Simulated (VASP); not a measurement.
# TiRe in VASP: further runs

The runs below take TiRe through single point, with LDA.

All numbers are computed with VASP 6.6.1; they aren't measurements. Logs are shortened: lines on timing, memory, paths and dates and some standing lists are left out, and cuts for length are marked.

### Step 1. The cell of the first run

Symmetry: Pm-3m, No. 221, cubic system. Conventional cell: a = 3.118 Å, b = 3.118 Å, c = 3.118 Å, α = 90.00°, β = 90.00°, γ = 90.00°. Within 3.6 Å of Ti (site symmetry m-3m) lie 8 Re at 2.70 Å and 6 Ti at 3.12 Å. Re (site symmetry m-3m) has 8 Ti at 2.70 Å and 6 Re at 3.12 Å within 3.6 Å.

### Step 2. Single point, LDA

File INCAR:

```
SYSTEM = TiRe
PREC = Accurate ; ENCUT = 600
EDIFF = 1E-6 ; ISMEAR = 1
SIGMA = 0.1 ; LREAL = .False.
LASPH = .True. ; NELM = 120
ALGO = Normal ; ISIF = 2
LWAVE = .False. ; LCHARG = .False.
NBANDS = 16 ; GGA_COMPAT = .False.
```

File KPOINTS:

```
regular mesh
0
Gamma
  8 8 8
  0 0 0
```

File POSCAR:

```
TiRe
1.0
    3.1180000000      0.0000000000      0.0000000000
    0.0000000000      3.1180000000      0.0000000000
    0.0000000000      0.0000000000      3.1180000000
Ti Re
1 1
Direct
    0.5000000000      0.5000000000      0.5000000000
    0.0000000000      0.0000000000      0.0000000000
```

Potentials or basis: VASP PAW LDA potentials, release 64 (Ti_sv, Re).

Run with:

```
> cat potpaw_LDA.64/Ti_sv/POTCAR potpaw_LDA.64/Re/POTCAR > POTCAR
> mpirun -np 1 vasp_std > vasp.out
```

OUTCAR:

```text
SYSTEM = TiRe
   PREC = Accurate
   ENCUT = 600
   EDIFF = 1E-6
   ISMEAR = 1
   LREAL = .False.
   LASPH = .True.
   NELM = 120
   ISIF = 2

 ion  position               nearest neighbor table
   1  0.500  0.500  0.500-   2 2.70   2 2.70   2 2.70   2 2.70   2 2.70   2 2.70   2 2.70   2 2.70

   2  0.000  0.000  0.000-   1 2.70   1 2.70   1 2.70   1 2.70   1 2.70   1 2.70   1 2.70   1 2.70

  LATTYP: Found a simple cubic cell.
 ALAT       =     3.1180000000

  Lattice vectors:

 A1 = (   3.1180000000,   0.0000000000,   0.0000000000)
 A2 = (   0.0000000000,   3.1180000000,   0.0000000000)
 A3 = (   0.0000000000,   0.0000000000,   3.1180000000)

Analysis of symmetry for initial positions (statically):
=====================================================================
 Subroutine PRICEL returns:
 Original cell was already a primitive cell.

 Routine SETGRP: Setting up the symmetry group for a
 simple cubic supercell.

 Subroutine GETGRP returns: Found 48 space group operations
 (whereof 48 operations were pure point group operations)
 out of a pool of 48 trial point group operations.

The static configuration has the point symmetry O_h .

Analysis of symmetry for dynamics (positions and initial velocities):
=====================================================================
 Subroutine PRICEL returns:
 Original cell was already a primitive cell.

 Routine SETGRP: Setting up the symmetry group for a
 simple cubic supercell.

 Subroutine GETGRP returns: Found 48 space group operations
 (whereof 48 operations were pure point group operations)
 out of a pool of 48 trial point group operations.

The dynamic configuration has the point symmetry O_h .

 Subroutine INISYM returns: Found 48 space group operations
 (whereof 48 operations are pure point group operations),
 and found     1 'primitive' translations

----------------------------------------------------------------------------------------

                                     Primitive cell

  volume of cell :      30.3130

  direct lattice vectors                    reciprocal lattice vectors
     3.118000000  0.000000000  0.000000000     0.320718409  0.000000000  0.000000000
     0.000000000  3.118000000  0.000000000     0.000000000  0.320718409  0.000000000
     0.000000000  0.000000000  3.118000000     0.000000000  0.000000000  0.320718409

  length of vectors
     3.118000000  3.118000000  3.118000000     0.320718409  0.320718409  0.320718409

  position of ions in fractional coordinates (direct lattice)
     0.500000000  0.500000000  0.500000000
     0.000000000  0.000000000  0.000000000

  ion indices of the primitive-cell ions
   primitive index   ion index
                 1           1
                 2           2

----------------------------------------------------------------------------------------

 KPOINTS: regular mesh

Automatic generation of k-mesh.
 Grid dimensions read from file:
 generate k-points for:    8    8    8

 Generating k-lattice:

  Cartesian coordinates                     Fractional coordinates (reciprocal lattice)
     0.040089801  0.000000000  0.000000000     0.125000000  0.000000000  0.000000000
     0.000000000  0.040089801  0.000000000     0.000000000  0.125000000  0.000000000
     0.000000000  0.000000000  0.040089801     0.000000000  0.000000000  0.125000000

  Length of vectors
     0.040089801  0.040089801  0.040089801

  Shift w.r.t. Gamma in fractional coordinates (k-lattice)
     0.000000000  0.000000000  0.000000000

 Subroutine IBZKPT returns following result:
 ===========================================

 Found     35 irreducible k-points:

 Following reciprocal coordinates:
            Coordinates               Weight
  0.000000  0.000000  0.000000      1.000000
  0.125000  0.000000  0.000000      6.000000
  0.250000  0.000000  0.000000      6.000000
  0.375000  0.000000  0.000000      6.000000
  0.500000  0.000000  0.000000      3.000000
  0.125000  0.125000  0.000000     12.000000
[... 16 lines left out ...]
  0.375000  0.375000  0.125000     24.000000
  0.500000  0.375000  0.125000     24.000000
 [... further k-points ...]
   k-points           NKPTS =     35   k-points in BZ     NKDIM =     35   number of bands    NBANDS=     16
   number of dos      NEDOS =    301   number of ions     NIONS =      2
   total plane-waves  NPLWV =  21952
   dimension x,y,z NGX =    28 NGY =   28 NGZ =   28
   dimension x,y,z NGXF=    56 NGYF=   56 NGZF=   56
   ions per type =               1   1
   NGX,Y,Z   is equivalent  to a cutoff of  14.93, 14.93, 14.93 a.u.
   NGXF,Y,Z  is equivalent  to a cutoff of  29.86, 29.86, 29.86 a.u.
 SYSTEM =  TiRe
   PREC   = accura    normal or accurate (medium, high low for compatibility)
   ISTART =      0    job   : 0-new  1-cont  2-samecut
   ICHARG =      2    charge: 1-file 2-atom 10-const
   ISPIN  =      1    spin polarized calculation?
   LNONCOLLINEAR =      F non collinear calculations
   LSORBIT =      F    spin-orbit coupling
   LASPH  =      T    aspherical Exc in radial PAW
   ENCUT  =  600.0 eV  44.10 Ry    6.64 a.u.   6.23  6.23  6.23*2*pi/ulx,y,z
   NELM   =    120;   NELMIN=  2; NELMDL= -5     # of ELM steps
   EDIFF  = 0.1E-05   stopping-criterion for ELM
   LREAL  =      F    real-space projection
   EDIFFG = 0.1E-04   stopping-criterion for IOM
   NSW    =      0    number of steps for IOM
   IBRION =     -1    ionic relax: 0-MD 1-quasi-New 2-CG
   NFREE  =      0    steps in history (QN), initial steepest desc. (CG)
   ISIF   =      2    stress and relaxation
   ISYM   =      2    0-nonsym 1-usesym 2-fastsym
   POTIM  = 0.5000    time-step for ionic-motion
   TEBEG  =    0.0;   TEEND  =   0.0 temperature during run
   PSTRESS=    0.0 pullay stress
   NELECT =      19.0000    total number of electrons
   NUPDOWN=      -1.0000    fix difference up-down
   EMIN   =  10.00;   EMAX   =-10.00  energy-range for DOS
   EFERMI =   0.00;   METHOD = LEGACY
   ISMEAR =     1;   SIGMA  =   0.10  broadening in eV -4-tet -1-fermi 0-gaus
   EFERMI_NEDOS =   21; number of points for ismear=-14 and -15
   IALGO  =     38    algorithm
   IMIX   =      4    mixing-type and parameters
     AMIX     =   0.40;   BMIX     =  1.00
     AMIX_MAG =   1.60;   BMIX_MAG =  1.00
  volume/ion in A,a.u.               =      15.16       102.28
  Fermi-wavevector in a.u.,A,eV,Ry     =   1.401038  2.647578 26.706978  1.962908
  Thomas-Fermi vector in A             =   2.523939
   LORBIT       =      0    0 simple, 1 ext, 2 COOP (PROOUT), +10 PAW based schemes
   GGA     = CA    functional components
   LHFCALC =     F    Hartree Fock is set to
   AEXX    =    0.0000 exact exchange contribution
   IVDW    =     0    specifies the selected vdW correction
   LEPSILON=     F    determine dielectric tensor
   LRPA    =     F    only Hartree local field effects (RPA)
 non-spin polarized calculation
 Methfessel and Paxton  Order N= 1 SIGMA  =   0.10
  energy-cutoff  :      600.00
  volume of cell :       30.31
 maximum number of plane-waves:      1064
 NGX is ok and might be reduce to    28

 number of electron      18.9999999 magnetization

 Free energy of the ion-electron system (eV)
  ---------------------------------------------------
  ext. energy  EPLUGINS =         0.00000000
  ---------------------------------------------------
  free energy    TOTEN  =       -23.10998970 eV

  energy without entropy =      -23.11094732  energy(sigma->0) =      -23.11030891

 E-fermi :   7.9942     XC(G=0): -13.0934

 val. band max:        7.9832133320   @ k =   0.5000   0.3750   0.1250
 cond. band min:       8.0556845481   @ k =   0.5000   0.3750   0.2500
 fundamental gap:      0.0724712160
 Fermi energy:         7.9941857590

 k-point     1 :       0.0000    0.0000    0.0000
  band No.  band energies     occupation
      1     -47.4099      2.00000
      2     -23.9627      2.00000
      3     -23.9627      2.00000
      4     -23.9627      2.00000
      5       0.4513      2.00000
      6       3.8481      2.00000
[... 8 lines left out ...]
     15      12.7379      0.00000
     16      17.5555      0.00000

 k-point     2 :       0.1250    0.0000    0.0000
  band No.  band energies     occupation
      1     -47.4063      2.00000
      2     -23.9968      2.00000
      3     -23.9621      2.00000
      4     -23.9621      2.00000
      5       0.7854      2.00000
      6       4.0155      2.00000
[... 8 lines left out ...]
     15      12.5209      0.00000
     16      16.4856      0.00000

 k-point     3 :       0.2500    0.0000    0.0000
  band No.  band energies     occupation
      1     -47.3976      2.00000
      2     -24.0784      2.00000
      3     -23.9608      2.00000
      4     -23.9608      2.00000
      5       1.6964      2.00000
      6       4.4953      2.00000
[... 8 lines left out ...]
     15      11.9384      0.00000
     16      14.4476      0.00000

 k-point     4 :       0.3750    0.0000    0.0000
  band No.  band energies     occupation
      1     -47.3890      2.00000
      2     -24.1590      2.00000
      3     -23.9595      2.00000
      4     -23.9595      2.00000
      5       2.8671      2.00000
      6       5.1821      2.00000
[... 8 lines left out ...]
     15      11.5464      0.00000
     16      12.7875      0.00000

 k-point     5 :       0.5000    0.0000    0.0000
  band No.  band energies     occupation
      1     -47.3854      2.00000
      2     -24.1921      2.00000
      3     -23.9590      2.00000
      4     -23.9590      2.00000
      5       3.5235      2.00000
      6       5.4734      2.00000
[... 8 lines left out ...]
     15      11.5049      0.00000
     16      12.2966      0.00000

 k-point     6 :       0.1250    0.1250    0.0000
  band No.  band energies     occupation
      1     -47.4029      2.00000
      2     -24.0012      2.00000
      3     -23.9891      2.00000
      4     -23.9612      2.00000
      5       1.1048      2.00000
      6       4.2030      2.00000
[... 8 lines left out ...]
     15      12.8207      0.00000
     16      17.1124      0.00000

 k-point     7 :       0.2500    0.1250    0.0000
  band No.  band energies     occupation
      1     -47.3948      2.00000
      2     -24.0750      2.00000
      3     -23.9903      2.00000
      4     -23.9588      2.00000
      5       1.9658      2.00000
      6       4.6297      2.00000
[... 8 lines left out ...]
     15      12.5717      0.00000
     16      15.1773      0.00000

 k-point     8 :       0.3750    0.1250    0.0000
  band No.  band energies     occupation
      1     -47.3866      2.00000
      2     -24.1523      2.00000
      3     -23.9869      2.00000
      4     -23.9564      2.00000
      5       3.0534      2.00000
      6       5.1321      2.00000
[... 8 lines left out ...]
     15      11.8894      0.00000
     16      13.1883      0.00000

 k-point     9 :       0.5000    0.1250    0.0000
  band No.  band energies     occupation
      1     -47.3832      2.00000
      2     -24.1841      2.00000
      3     -23.9855      2.00000
      4     -23.9554      2.00000
      5       3.6717      2.00000
      6       5.2245      2.00000
[... 8 lines left out ...]
     15      11.6180      0.00000
     16      12.3215      0.00000
[... 172 lines left out ...]
 k-point    19 :       0.5000    0.1250    0.1250
  band No.  band energies     occupation
      1     -47.3809      2.00000
      2     -24.1774      2.00000
      3     -23.9863      2.00000
      4     -23.9790      2.00000
      5       3.9017      2.00000
      6       5.1561      2.00000
[... 8 lines left out ...]
     15      12.1812      0.00000
     16      12.5335      0.00000

 k-point    20 :       0.2500    0.2500    0.1250
  band No.  band energies     occupation
      1     -47.3851      2.00000
      2     -24.0701      2.00000
      3     -24.0518      2.00000
      4     -23.9834      2.00000
      5       2.9558      2.00000
      6       5.0783      2.00000
[... 8 lines left out ...]
     15      12.2951      0.00000
     16      16.6635      0.00000

 k-point    21 :       0.3750    0.2500    0.1250
  band No.  band energies     occupation
      1     -47.3783      2.00000
      2     -24.1326      2.00000
      3     -24.0513      2.00000
      4     -23.9779      2.00000
      5       3.7118      2.00000
      6       4.9645      2.00000
[... 8 lines left out ...]
     15      12.0880      0.00000
     16      14.8561      0.00000

 k-point    22 :       0.5000    0.2500    0.1250
  band No.  band energies     occupation
      1     -47.3754      2.00000
      2     -24.1614      2.00000
      3     -24.0482      2.00000
      4     -23.9754      2.00000
      5       4.1316      2.00000
      6       4.6847      2.00000
[... 8 lines left out ...]
     15      13.1769      0.00000
     16      13.1978      0.00000

 k-point    23 :       0.3750    0.3750    0.1250
  band No.  band energies     occupation
      1     -47.3724      2.00000
      2     -24.1227      2.00000
      3     -24.1136      2.00000
      4     -23.9715      2.00000
      5       3.9231      2.00000
      6       4.4502      2.00000
[... 8 lines left out ...]
     15      12.9658      0.00000
     16      14.8096      0.00000

 k-point    24 :       0.5000    0.3750    0.1250
  band No.  band energies     occupation
      1     -47.3699      2.00000
      2     -24.1455      2.00000
      3     -24.1124      2.00000
      4     -23.9688      2.00000
      5       4.0271      2.00000
      6       4.1694      2.00000
[... 8 lines left out ...]
     15      13.8629      0.00000
     16      13.8974      0.00000

 [... further k-points ...]

------------------------ aborting loop because EDIFF is reached ----------------------------------------

  FORCE on cell =-STRESS in cart. coord.  units (eV):
  Direction    XX          YY          ZZ          XY          YZ          ZX
  --------------------------------------------------------------------------------------
  -------------------------------------------------------------------------------------
  Total       -2.3611562     -2.3611562     -2.3611562     -0.0000000     -0.0000000      0.0000000
  in kB     -124.7978137   -124.7978137   -124.7978137     -0.0000000     -0.0000000      0.0000000
  external PRESSURE =    -124.7978137 kB  Pullay stress =       0.0000000 kB

 VOLUME and BASIS-vectors are now :
 -----------------------------------------------------------------------------
  energy-cutoff  :      600.00
  volume of cell :       30.31
      direct lattice vectors                 reciprocal lattice vectors
     3.118000000  0.000000000  0.000000000     0.320718409  0.000000000  0.000000000
     0.000000000  3.118000000  0.000000000     0.000000000  0.320718409  0.000000000
     0.000000000  0.000000000  3.118000000     0.000000000  0.000000000  0.320718409

 POSITION                                       TOTAL-FORCE (eV/Angst)
 -----------------------------------------------------------------------------------
      1.55900      1.55900      1.55900         0.000000      0.000000      0.000000
      0.00000      0.00000      0.00000         0.000000      0.000000      0.000000
 -----------------------------------------------------------------------------------
    total drift:                                0.000000      0.000000      0.000000

  FREE ENERGIE OF THE ION-ELECTRON SYSTEM (eV)
  ---------------------------------------------------
  free  energy   TOTEN  =       -23.1099896991 eV

  energy  without entropy=      -23.1109473238  energy(sigma->0) =      -23.11030891
```

It took 25 s on 1 thread of Intel Xeon (Emerald Rapids), shared host; peak memory 0.16 GiB.

Results:

```yaml
Free_energy: -23.1100 eV
Pressure: -12.5 GPa
Band_gap_on_the_k_mesh: zero (an odd number of electrons rules out a gap without spin polarisation)
```

Levels at points of the mesh, in eV from the Fermi level:
```csv
k point,band 8,band 9,band 10,band 11,band 12,band 13
"(0.00, 0.00, 0.00)",-0.03,-0.03,-0.03,2.86,2.86,4.74
"(0.50, 0.00, 0.00)",-0.23,-0.23,-0.09,1.46,1.46,1.49
"(0.50, 0.50, 0.00)",-1.96,1.73,1.73,2.43,2.90,3.05
"(0.50, 0.50, 0.50)",-0.63,-0.63,-0.63,3.03,3.03,3.71
```

Caveat: the cell stands under tension; spin-orbit coupling is left out, which moves the levels of the heavy elements.

### Step 3. Single point, LDA

File INCAR:

```
ALGO = Normal
EDIFF = 1E-6
ENCUT = 600
GGA = CA
GGA_COMPAT = False
ISIF = 2
ISMEAR = 1
LASPH = True
LCHARG = True
LELF = True
LREAL = False
LVHAR = True
LWAVE = False
NBANDS = 16
NELM = 120
PREC = Accurate
SIGMA = 0.1
```

File KPOINTS:

```
k-points
0
Gamma
  8 8 8
```

Changes to POSCAR since step 2:

```diff
@@ -8,3 +8,3 @@
 Direct
-    0.5000000000      0.5000000000      0.5000000000
+    0.5000000000      0.5000000000      0.5160359205
     0.0000000000      0.0000000000      0.0000000000
```

Potentials or basis: VASP PAW LDA potentials, release 64 (Ti_sv, Re).

Run with:

```
> cat potpaw_LDA.64/Ti_sv/POTCAR potpaw_LDA.64/Re/POTCAR > POTCAR
> mpirun -np 1 vasp_std > vasp.out
```

Run time: 43 s. Hardware: 1 thread of Intel Xeon 8481C, shared host; peak memory 0.18 GiB.

Results (log left out):

| Item | Value |
| --- | --- |
| Free energy | -23.0989 eV |
| Pressure | -12.2 GPa |
| Largest force | 0.437 eV/Å |
| Band gap on the k mesh | zero (an odd number of electrons rules out a gap without spin polarisation) |

Forces in eV/Å, atoms in the order of the input:
```
Ti   0.000  0.000 -0.437
Re   0.000  0.000  0.437
```

Stress tensor (GPa, compression positive):
```
-12.12   0.00   0.00
  0.00 -12.12   0.00
  0.00   0.00 -12.46
```

Levels at points of the mesh, in eV from the Fermi level:
```
           k point  band 6  band 7  band 8  band 9  band 10  band 11  band 12  band 13
(0.00, 0.00, 0.00)   -4.16   -4.15   -0.05   -0.03    -0.03     2.83     2.86     4.72
(0.50, 0.00, 0.00)   -2.53   -2.38   -0.42   -0.25     0.10     1.26     1.47     1.69
(0.00, 0.00, 0.50)   -2.52   -2.39   -0.24   -0.24    -0.07     1.44     1.45     1.45
(0.50, 0.50, 0.00)   -4.25   -1.96   -1.96    1.73     1.73     2.41     2.89     3.03
(0.00, 0.50, 0.50)   -4.26   -1.97   -1.97    1.71     1.72     2.45     2.89     3.06
(0.50, 0.50, 0.50)   -2.48   -2.48   -0.63   -0.63    -0.63     3.02     3.02     3.70
```

Caveat: the cell stands under tension; spin-orbit coupling is left out, which moves the levels of the heavy elements.

The gap in the log of VASP goes by the Fermi energy; the results here count the filled bands.